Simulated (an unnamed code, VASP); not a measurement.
# SnTe3 in VASP and in the unnamed code

```xyz
8
Lattice="7.9131 0.0000 0.0000 -3.9565 6.8529 0.0000 0.0000 0.0000 6.2159" Properties=species:S:1:pos:R:3 pbc="T T T"
Sn    3.9565    2.2843    1.5540
Sn    0.0000    4.5686    4.6619
Te    2.0795    1.2006    4.6619
Te    5.8336    1.2006    4.6619
Te    3.9565    4.4517    4.6619
Te    1.8770    5.6523    1.5540
Te   -1.8770    5.6523    1.5540
Te    0.0000    2.4012    1.5540
```

Change from the starting cell: species swapped into the Na3Hg type (P6_3/mmc, No. 194).

Alike in both runs: task relaxation of cell and atoms; functional PBE; k mesh 3 × 3 × 4; occupations gaussian, width 0.1 eV; no spin polarisation.

```csv
,VASP,unnamed code
version,VASP 6.6.1,unnamed code
potentials or method,"VASP PAW PBE potentials, release 64 (Sn_d, Te), cutoff 600 eV","scalar-relativistic, plane waves, PAW"
valence electrons in the cell,64,124
```

```tsv
	VASP	unnamed code	unnamed code less VASP
gap on the k mesh at the Fermi level, each at its own relaxed structure (eV)	none	none	-
relaxed volume (Å³/atom)	28.86	29.18	+0.324
relaxed length of the cell vector where the two differ most in proportion (Å)	5.283	5.866	+0.5831
```

A gap of «none» marks a metal or a gap that the smearing closes. One of these differences is far larger than is usual between the two programs; its cause wasn't traced. VASP's potentials hold 64 valence electrons a cell and the unnamed code's 124, so a difference there can come from the potentials and not from the codes.

Neither program's run includes spin-orbit coupling. Noted on VASP's run: the volume moved by over 15 %.

Cost of the runs:

- unnamed code: 196 s of wall time on 1 thread of an Intel Xeon at 2.7 GHz, started by `dft run input.yaml --threads 1 --pin off --max-ram 2560MiB --backend cpu --events-out ev --progress --plain --runs-dir out`.

Each run was timed once on a host shared with other jobs, which can slow it. The unnamed code's time covers its whole relaxation, of 9 steps. The unnamed code was a development build.
